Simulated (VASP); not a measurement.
# ScNb (P-6m2) in VASP: further runs

Runs on ScNb. Level: PBE. Tasks: single point.

Everything below comes from runs of VASP 6.6.1. Logs are shortened: lines on timing, memory, paths and dates and some standing lists are left out, and cuts for length are marked.

### 1 The cell of the first run

It takes space group P-6m2 (No. 187, hexagonal). The conventional cell has a = 3.066 Å, b = 3.066 Å, c = 5.072 Å, α = 90.00°, β = 90.00°, γ = 120.00°. Within 4.0 Å of Sc (site symmetry -6m2) lie 6 Sc at 3.07 Å and 6 Nb at 3.09 Å. Nb (site symmetry -6m2) has 6 Nb at 3.07 Å and 6 Sc at 3.09 Å within 4.0 Å.

### 2 Single point, PBE, collinear spin, zero start

File INCAR:

```
PREC = Accurate ; ENCUT = 500
EDIFF = 1E-6 ; ISMEAR = 0
SIGMA = 0.1 ; LREAL = False
LASPH = True ; NELM = 200
ALGO = Normal ; ISIF = 2
LWAVE = False ; LCHARG = False
ISPIN = 2 ; MAGMOM = 0 0
LORBIT = 11 ; NUPDOWN = 0.0
LMAXMIX = 4 ; GGA = PE
NBANDS = 23 ; GGA_COMPAT = False
```

File KPOINTS:

```
Automatic mesh
0
Gamma
  6 6 4
```

File POSCAR:

```
ScNb
1.0
    3.0656443612      0.0000000000      0.0000000000
   -1.5328221806      2.6549258957      0.0000000000
    0.0000000000      0.0000000000      5.0721940000
Sc Nb
1 1
Direct
    0.0000000000      0.0000000000      0.0000000000
    0.3333333333      0.6666666667      0.5000000000
```

Potentials or basis: VASP PAW PBE potentials, release 64 (Sc_sv, Nb_sv).

Command:

```console
> cat potpaw_PBE.64/Sc_sv/POTCAR potpaw_PBE.64/Nb_sv/POTCAR > POTCAR
> mpirun -np 1 vasp_std > vasp.out
```

OUTCAR:

```text
PREC = Accurate
   ENCUT = 500
   EDIFF = 1E-6
   ISMEAR = 0
   LREAL = False
   LASPH = True
   NELM = 200
   ISIF = 2
   ISPIN = 2
   LORBIT = 11
   NUPDOWN = 0.0
   GGA = PE

 ion  position               nearest neighbor table
   1  0.000  0.000  0.000-   2 3.09   2 3.09   2 3.09   2 3.09   2 3.09   2 3.09
   2  0.333  0.667  0.500-   1 3.09   1 3.09   1 3.09   1 3.09   1 3.09   1 3.09

  LATTYP: Found a hexagonal cell.
 ALAT       =     3.0656443612
 C/A-ratio  =     1.6545278585

  Lattice vectors:

 A1 = (   3.0656443612,   0.0000000000,   0.0000000000)
 A2 = (  -1.5328221806,   2.6549258957,   0.0000000000)
 A3 = (   0.0000000000,   0.0000000000,   5.0721940000)

Analysis of symmetry for initial positions (statically):
=====================================================================
 Subroutine PRICEL returns:
 Original cell was already a primitive cell.

 Routine SETGRP: Setting up the symmetry group for a
 hexagonal supercell.

 Subroutine GETGRP returns: Found 12 space group operations
 (whereof 12 operations were pure point group operations)
 out of a pool of 24 trial point group operations.

The static configuration has the point symmetry D_3h.

Analysis of symmetry for dynamics (positions and initial velocities):
=====================================================================
 Subroutine PRICEL returns:
 Original cell was already a primitive cell.

 Routine SETGRP: Setting up the symmetry group for a
 hexagonal supercell.

 Subroutine GETGRP returns: Found 12 space group operations
 (whereof 12 operations were pure point group operations)
 out of a pool of 24 trial point group operations.

The dynamic configuration has the point symmetry D_3h.

Analysis of structural, dynamic, and magnetic symmetry:
=====================================================================
 Subroutine PRICEL returns:
 Original cell was already a primitive cell.

 Routine SETGRP: Setting up the symmetry group for a
 hexagonal supercell.

 Subroutine GETGRP returns: Found 12 space group operations
 (whereof 12 operations were pure point group operations)
 out of a pool of 24 trial point group operations.

The overall configuration has the point symmetry D_3h.

 Subroutine INISYM returns: Found 12 space group operations
 (whereof 12 operations are pure point group operations),
 and found     1 'primitive' translations

----------------------------------------------------------------------------------------

                                     Primitive cell

  volume of cell :      41.2829

  direct lattice vectors                    reciprocal lattice vectors
     3.065644361  0.000000000  0.000000000     0.326195697  0.188329174  0.000000000
    -1.532822181  2.654925896  0.000000000     0.000000000  0.376658347  0.000000000
     0.000000000  0.000000000  5.072194000     0.000000000  0.000000000  0.197153342

  length of vectors
     3.065644361  3.065644361  5.072194000     0.376658347  0.376658347  0.197153342

  position of ions in fractional coordinates (direct lattice)
     0.000000000  0.000000000  0.000000000
     0.333333333  0.666666667  0.500000000

  ion indices of the primitive-cell ions
   primitive index   ion index
                 1           1
                 2           2

----------------------------------------------------------------------------------------

 KPOINTS: Automatic mesh

Automatic generation of k-mesh.
 Grid dimensions read from file:
 generate k-points for:    6    6    4

 Generating k-lattice:

  Cartesian coordinates                     Fractional coordinates (reciprocal lattice)
     0.054365950  0.031388196  0.000000000     0.166666667 -0.000000000  0.000000000
     0.000000000  0.062776391  0.000000000     0.000000000  0.166666667  0.000000000
     0.000000000  0.000000000  0.049288336     0.000000000  0.000000000  0.250000000

  Length of vectors
     0.062776391  0.062776391  0.049288336

  Shift w.r.t. Gamma in fractional coordinates (k-lattice)
     0.000000000  0.000000000  0.000000000

 Subroutine IBZKPT returns following result:
 ===========================================

 Found     21 irreducible k-points:

 Following reciprocal coordinates:
            Coordinates               Weight
  0.000000  0.000000  0.000000      1.000000
  0.166667 -0.000000  0.000000      6.000000
  0.333333 -0.000000  0.000000      6.000000
  0.500000 -0.000000  0.000000      3.000000
  0.166667  0.166667  0.000000      6.000000
  0.333333  0.166667  0.000000     12.000000
[... 13 lines left out ...]
  0.333333  0.166667  0.500000     12.000000
  0.333333  0.333333  0.500000      2.000000
   k-points           NKPTS =     21   k-points in BZ     NKDIM =     21   number of bands    NBANDS=     23
   number of dos      NEDOS =    301   number of ions     NIONS =      2
   total plane-waves  NPLWV =  23040
   dimension x,y,z NGX =    24 NGY =   24 NGZ =   40
   dimension x,y,z NGXF=    48 NGYF=   48 NGZF=   80
   ions per type =               1   1
   NGX,Y,Z   is equivalent  to a cutoff of  13.01, 13.01, 13.11 a.u.
   NGXF,Y,Z  is equivalent  to a cutoff of  26.03, 26.03, 26.22 a.u.
 SYSTEM =  unknown system
   PREC   = accura    normal or accurate (medium, high low for compatibility)
   ISTART =      0    job   : 0-new  1-cont  2-samecut
   ICHARG =      2    charge: 1-file 2-atom 10-const
   ISPIN  =      2    spin polarized calculation?
   LNONCOLLINEAR =      F non collinear calculations
   LSORBIT =      F    spin-orbit coupling
   LASPH  =      T    aspherical Exc in radial PAW
   ENCUT  =  500.0 eV  36.75 Ry    6.06 a.u.   5.59  5.59  9.25*2*pi/ulx,y,z
   NELM   =    200;   NELMIN=  2; NELMDL= -5     # of ELM steps
   EDIFF  = 0.1E-05   stopping-criterion for ELM
   LREAL  =      F    real-space projection
   EDIFFG = 0.1E-04   stopping-criterion for IOM
   NSW    =      0    number of steps for IOM
   IBRION =     -1    ionic relax: 0-MD 1-quasi-New 2-CG
   NFREE  =      0    steps in history (QN), initial steepest desc. (CG)
   ISIF   =      2    stress and relaxation
   ISYM   =      2    0-nonsym 1-usesym 2-fastsym
   POTIM  = 0.5000    time-step for ionic-motion
   TEBEG  =    0.0;   TEEND  =   0.0 temperature during run
   PSTRESS=    0.0 pullay stress
   NELECT =      24.0000    total number of electrons
   NUPDOWN=       0.0000    fix difference up-down
   EMIN   =  10.00;   EMAX   =-10.00  energy-range for DOS
   EFERMI =   0.00;   METHOD = LEGACY
   ISMEAR =     0;   SIGMA  =   0.10  broadening in eV -4-tet -1-fermi 0-gaus
   EFERMI_NEDOS =   21; number of points for ismear=-14 and -15
   IALGO  =     38    algorithm
   IMIX   =      4    mixing-type and parameters
     AMIX     =   0.40;   BMIX     =  1.00
     AMIX_MAG =   1.60;   BMIX_MAG =  1.00
  volume/ion in A,a.u.               =      20.64       139.30
  Fermi-wavevector in a.u.,A,eV,Ry     =   1.366329  2.581987 25.400097  1.866854
  Thomas-Fermi vector in A             =   2.492479
   LORBIT       =     11    0 simple, 1 ext, 2 COOP (PROOUT), +10 PAW based schemes
   GGA     = PE    functional components
   LHFCALC =     F    Hartree Fock is set to
   AEXX    =    0.0000 exact exchange contribution
   IVDW    =     0    specifies the selected vdW correction
   LEPSILON=     F    determine dielectric tensor
   LRPA    =     F    only Hartree local field effects (RPA)
 spin polarized calculation
 Gauss-broadening in eV      SIGMA  =   0.10
  energy-cutoff  :      500.00
  volume of cell :       41.28
 maximum number of plane-waves:      1075
 NGX is ok and might be reduce to    24

 number of electron      24.0000000 magnetization      -0.0000000

 number of electron      24.0000000 magnetization       0.0000000

 Free energy of the ion-electron system (eV)
  ---------------------------------------------------
  ext. energy  EPLUGINS =         0.00000000
  ---------------------------------------------------
  free energy    TOTEN  =       -16.05390566 eV

  energy without entropy =      -16.04308852  energy(sigma->0) =      -16.04849709

 E-fermi :   7.2096     XC(G=0): -11.2123

 val. band max:        7.1643162565   @ k =   0.3333   0.1667   0.5000
 cond. band min:       7.2190129780   @ k =   0.1667  -0.0000   0.5000
 fundamental gap:      0.0546967215
 Fermi energy:         7.2095653225

 spin component 1

 k-point     1 :       0.0000    0.0000    0.0000
  band No.  band energies     occupation
      1     -47.5075      1.00000
      2     -41.8009      1.00000
      3     -23.6645      1.00000
      4     -23.1337      1.00000
      5     -23.1337      1.00000
      6     -20.4087      1.00000
[... 15 lines left out ...]
     22      19.6012      0.00000
     23      21.2525      0.00000

 k-point     2 :       0.1667   -0.0000    0.0000
  band No.  band energies     occupation
      1     -47.4849      1.00000
      2     -41.7796      1.00000
      3     -23.6301      1.00000
      4     -23.3127      1.00000
      5     -23.1754      1.00000
      6     -20.3984      1.00000
[... 15 lines left out ...]
     22      20.3935      0.00000
     23      21.9071      0.00000

 k-point     3 :       0.3333   -0.0000    0.0000
  band No.  band energies     occupation
      1     -47.4392      1.00000
      2     -41.7368      1.00000
      3     -23.6588      1.00000
      4     -23.5605      1.00000
      5     -23.2576      1.00000
      6     -20.5874      1.00000
[... 15 lines left out ...]
     22      17.1064      0.00000
     23      19.6963      0.00000
[... 417 lines left out ...]
 k-point    20 :       0.3333    0.1667    0.5000
  band No.  band energies     occupation
      1     -47.4162      1.00000
      2     -41.7153      1.00000
      3     -23.7471      1.00000
      4     -23.5334      1.00000
      5     -23.3913      1.00000
      6     -20.6379      1.00000
[... 15 lines left out ...]
     22      17.1049      0.00000
     23      19.2274      0.00000

 k-point    21 :       0.3333    0.3333    0.5000
  band No.  band energies     occupation
      1     -47.4047      1.00000
      2     -41.7044      1.00000
      3     -23.6325      1.00000
      4     -23.6173      1.00000
      5     -23.5211      1.00000
      6     -20.5530      1.00000
[... 15 lines left out ...]
     22      16.2622      0.00000
     23      16.9419      0.00000
 Fermi energy:         7.2095669104

 spin component 2

 k-point     1 :       0.0000    0.0000    0.0000
  band No.  band energies     occupation
      1     -47.5076      1.00000
      2     -41.8009      1.00000
      3     -23.6645      1.00000
      4     -23.1337      1.00000
      5     -23.1337      1.00000
      6     -20.4087      1.00000
[... 15 lines left out ...]
     22      19.6012      0.00000
     23      21.2525      0.00000

 k-point     2 :       0.1667   -0.0000    0.0000
  band No.  band energies     occupation
      1     -47.4849      1.00000
      2     -41.7796      1.00000
      3     -23.6301      1.00000
      4     -23.3127      1.00000
      5     -23.1754      1.00000
      6     -20.3984      1.00000
[... 15 lines left out ...]
     22      20.3935      0.00000
     23      21.9072      0.00000

 k-point     3 :       0.3333   -0.0000    0.0000
  band No.  band energies     occupation
      1     -47.4393      1.00000
      2     -41.7368      1.00000
      3     -23.6588      1.00000
      4     -23.5605      1.00000
      5     -23.2576      1.00000
      6     -20.5874      1.00000
[... 15 lines left out ...]
     22      17.1064      0.00000
     23      19.6951      0.00000
[... 417 lines left out ...]
 k-point    20 :       0.3333    0.1667    0.5000
  band No.  band energies     occupation
      1     -47.4162      1.00000
      2     -41.7153      1.00000
      3     -23.7471      1.00000
      4     -23.5334      1.00000
      5     -23.3913      1.00000
      6     -20.6379      1.00000
[... 15 lines left out ...]
     22      17.1049      0.00000
     23      19.2260      0.00000

 k-point    21 :       0.3333    0.3333    0.5000
  band No.  band energies     occupation
      1     -47.4048      1.00000
      2     -41.7044      1.00000
      3     -23.6325      1.00000
      4     -23.6173      1.00000
      5     -23.5211      1.00000
      6     -20.5530      1.00000
[... 15 lines left out ...]
     22      16.2621      0.00000
     23      16.9423      0.00000

------------------------ aborting loop because EDIFF is reached ----------------------------------------

  FORCE on cell =-STRESS in cart. coord.  units (eV):
  Direction    XX          YY          ZZ          XY          YZ          ZX
  --------------------------------------------------------------------------------------
  -------------------------------------------------------------------------------------
  Total       -0.2288928     -0.2288928      0.1045294     -0.0000000      0.0000000      0.0000000
  in kB       -8.8832661     -8.8832661      4.0567569     -0.0000000      0.0000000      0.0000000
  external PRESSURE =      -4.5699251 kB  Pullay stress =       0.0000000 kB

 VOLUME and BASIS-vectors are now :
 -----------------------------------------------------------------------------
  energy-cutoff  :      500.00
  volume of cell :       41.28
      direct lattice vectors                 reciprocal lattice vectors
     3.065644361  0.000000000  0.000000000     0.326195697  0.188329174  0.000000000
    -1.532822181  2.654925896  0.000000000     0.000000000  0.376658347  0.000000000
     0.000000000  0.000000000  5.072194000     0.000000000  0.000000000  0.197153342

 POSITION                                       TOTAL-FORCE (eV/Angst)
 -----------------------------------------------------------------------------------
      0.00000      0.00000      0.00000        -0.000000      0.000000      0.000000
     -0.00000      1.76995      2.53610         0.000000     -0.000000      0.000000
 -----------------------------------------------------------------------------------
    total drift:                                0.000000     -0.000000     -0.000000

  FREE ENERGIE OF THE ION-ELECTRON SYSTEM (eV)
  ---------------------------------------------------
  free  energy   TOTEN  =       -16.0539056642 eV

  energy  without entropy=      -16.0430885181  energy(sigma->0) =      -16.04849709

 total charge

# of ion       s       p       d       tot
------------------------------------------
    1        2.294   6.147   1.099   9.540
    2        2.215   5.978   2.381  10.574
--------------------------------------------------
tot          4.509  12.125   3.480  20.114

 magnetization (x)

# of ion       s       p       d       tot
------------------------------------------
    1        0.000  -0.000  -0.000  -0.000
    2       -0.000  -0.000   0.000  -0.000
--------------------------------------------------
tot         -0.000  -0.000  -0.000  -0.000
```

Wall time 32 s (1 thread of Intel Xeon 8481C, shared host); peak memory 0.19 GiB.

What came out:

| Property | Result |
| --- | --- |
| Free energy | -16.0539 eV |
| Pressure | -0.5 GPa |
| Net moment | 0.00 μB per cell |
| Valence electrons inside the program's atomic spheres | Sc 9.54; Nb 10.57 |

Stress tensor (GPa, compression positive):
```
-0.89  0.00  0.00
 0.00 -0.89  0.00
 0.00  0.00  0.41
```

Caveat: the k points lie up to 0.39 Å⁻¹ apart; the total moment is fixed, so each spin has its own Fermi level.

[end of part 1 of 2]
